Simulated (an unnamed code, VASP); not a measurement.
# Two plane-wave programs on BeTe

```
Be Te
1.0
     0.00000    2.81000    2.81000
     2.81000    0.00000    2.81000
     2.81000    2.81000    0.00000
Be Te
1 1
Direct
  0.00000 0.00000 0.00000
  0.25000 0.25000 0.25000
```

Alike in both runs: task relaxation of cell and atoms; functional LDA; k mesh 8 × 8 × 8; occupations gaussian, width 0.02 eV; no spin polarisation.

|  | VASP | unnamed code |
| --- | --- | --- |
| version | VASP 6.6.1 | unnamed code |
| potentials or method | VASP PAW LDA potentials, release 64 (Be, Te) | scalar-relativistic, plane waves, PAW |
| plane-wave cutoff (eV) | 600 | 420 |
| valence electrons in the cell | 8 | 18 |

|  | VASP | unnamed code | unnamed code less VASP |
| --- | --- | --- | --- |
| gap on the k mesh at the Fermi level, each at its own relaxed structure (eV) | 1.78 | 1.79 | +0.009 |
| relaxed volume (Å³/atom) | 21.51 | 21.42 | -0.086 |
| relaxed length of the cell vector where the two differ most in proportion (Å) | 3.933 | 3.928 | -0.0053 |

The unnamed code warns that its potentials were made for another functional, while VASP's fit it. LDA's correlation is that of Perdew and Zunger in VASP and of Perdew and Wang (1992) in the unnamed code. VASP's potentials hold 8 valence electrons a cell and the unnamed code's 18, so a difference there can come from the potentials and not from the codes.

Neither program's run includes spin-orbit coupling.

Run times:

- unnamed code: 3.7 s of wall time on 2 threads of an AMD EPYC 7R13 (Zen 3), started by `dft run input.yaml --threads 2 --pin off --max-ram 32768MiB --backend cpu --events-out ev --progress --plain --runs-dir out`.

Each run was timed once on a host shared with other jobs, which can slow it. The unnamed code's time covers its whole relaxation, of 5 steps. The unnamed code was a development build. These times show the scale of the cost.
